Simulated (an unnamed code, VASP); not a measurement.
**One calculation of Ag, two programs**

INCAR

```
SYSTEM = Ag
PREC = Accurate ; ENCUT = 520
EDIFF = 1E-6 ; ISMEAR = -1
SIGMA = 0.1 ; LREAL = .False.
LASPH = .True. ; NELM = 80
ALGO = Normal ; ISIF = 2
LWAVE = .False. ; LCHARG = .False.
NBANDS = 18
```

Contents of KPOINTS:

```
regular mesh
0
Gamma
  10 10 10
  0 0 0
```

POSCAR

```
Ag
1.0
    0.0000000000      2.8837394455      2.8837394455
    2.8837394455      0.0000000000      2.8837394455
    2.8837394455      2.8837394455      0.0000000000
Ag
2
Direct
    0.1250000000      0.1250000000      0.1250000000
    0.8750000000      0.8750000000      0.8750000000
```

Input for the unnamed code:

```yaml
crystal:
  lattice:
    - [0.0, 2.8837394455, 2.8837394455]
    - [2.8837394455, 0.0, 2.8837394455]
    - [2.8837394455, 2.8837394455, 0.0]
  atoms:
    - { symbol: Ag, position: [0.125, 0.125, 0.125] }
    - { symbol: Ag, position: [0.875, 0.875, 0.875] }
hamiltonian:
  xc: lda
  pseudopotentials:
    kind: paw
    paw:
      Ag: "pseudopotentials/Ag.paw"
basis:
  ecutwfc: 420
  fft_grid_basis: typed
kpoints:
  mp_grid: { grid: [10, 10, 10], shift: [0, 0, 0] }
magnetization:
  spin_polarized: false
scf:
  occupations: { method: fermi_dirac, width: 0.1 }
  lower_state_search: "off"
output:
  stress: true
  write_density: true
  write_potential: true
  elf: true
  volumetric_format: npy
```

Alike in both runs: task single point; functional LDA; k mesh 10 × 10 × 10; occupations fermi-dirac, width 0.1 eV; no spin polarisation.

|  | VASP | unnamed code |
| --- | --- | --- |
| version | VASP 6.6.1 | unnamed code |
| potentials or method | VASP PAW LDA potentials, release 64 (Ag), cutoff 520 eV | plane waves (420 eV) with PAW, scalar-relativistic |
| valence electrons in the cell | 22 | 38 |

|  | VASP | unnamed code | unnamed code less VASP |
| --- | --- | --- | --- |
| pressure (GPa) | 5.5 | 5.5 | +0.02 |

LDA's correlation is that of Perdew and Zunger in VASP and of Perdew and Wang (1992) in the unnamed code. VASP's potentials hold 22 valence electrons a cell and the unnamed code's 38, so a difference there can come from the potentials and not from the codes.
